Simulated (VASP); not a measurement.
Mg5SnN2:

```
Mg Sn N
1.0
     5.04992    0.00000    0.00000
    -2.52496    4.37336    0.00000
     0.00000    0.00000    6.00197
Mg Sn N
5 1 2
Direct
  0.33333 0.66667 0.29281
  0.66667 0.33333 0.29281
  0.66667 0.33333 0.70719
  0.33333 0.66667 0.70719
  0.00000 0.00000 0.00000
  0.00000 0.00000 0.50000
  0.33333 0.66667 0.00000
  0.66667 0.33333 0.00000
```

The cell was generated, and may not be a known phase.

```yaml
Program: VASP 6.6.1
Task: relaxation of cell and atoms
Functional: PBE
Potentials_or_basis: VASP PAW PBE potentials, release 64 (Mg, Sn_d, N)
Cutoff: 600 eV
k_mesh: 3 × 3 × 2
Occupations: gaussian, width 0.15 eV
Spin: no spin polarisation
```

At the start: pressure 15.6 GPa; volume 16.57 Å³/atom.

How do energy, volume and symmetry change on relaxing?

Over 9 steps the energy falls by 222.1 meV/atom and the volume is 18.37 Å³/atom (+10.9 %); space group P6/mmm (No. 191, to 0.1 Å) before and after.

The path:
```
step  energy change (eV)  largest force (eV/Å)  pressure (GPa)  volume (Å³)
   1              0.0000                2.1936           15.59       132.55
   2             -0.3958                1.5902           -6.57       163.91
   3             -1.6005                1.1102           -0.25       146.72
   4             -1.6044                1.0648            0.07       146.23
   5             -1.6054                1.0322            0.30       145.89
   6             -1.7446                0.4461           -0.34       147.30
   7             -1.7745                0.1093           -0.57       148.36
   8             -1.7747                0.0928           -0.58       148.42
   9             -1.7769                0.0701            0.18       146.96
```

Final structure:
```
Mg Sn N
1.0
     5.02761    0.00000    0.00000
    -2.51381    4.35404    0.00000
     0.00000    0.00000    6.71346
Mg Sn N
5 1 2
Direct
  0.33333 0.66667 0.28999
  0.66667 0.33333 0.28999
  0.66667 0.33333 0.71001
  0.33333 0.66667 0.71001
  0.00000 0.00000 0.00000
  0.00000 0.00000 0.50000
  0.33333 0.66667 0.00000
  0.66667 0.33333 0.00000
```

Caveat: the k points lie up to 0.48 Å⁻¹ apart in the final cell, too coarse for converged energies and pressures of a metal; the relaxation stopped at a loose force limit of 0.08 eV/Å, so its end isn't a converged minimum.

The PBE cell relaxation behind this (8 atoms in its input) took 3.7 min of wall time on one MPI rank of Intel Xeon (Emerald Rapids). Launch command: `mpirun -np 1 vasp_std > vasp.out`. The host was shared with other jobs.
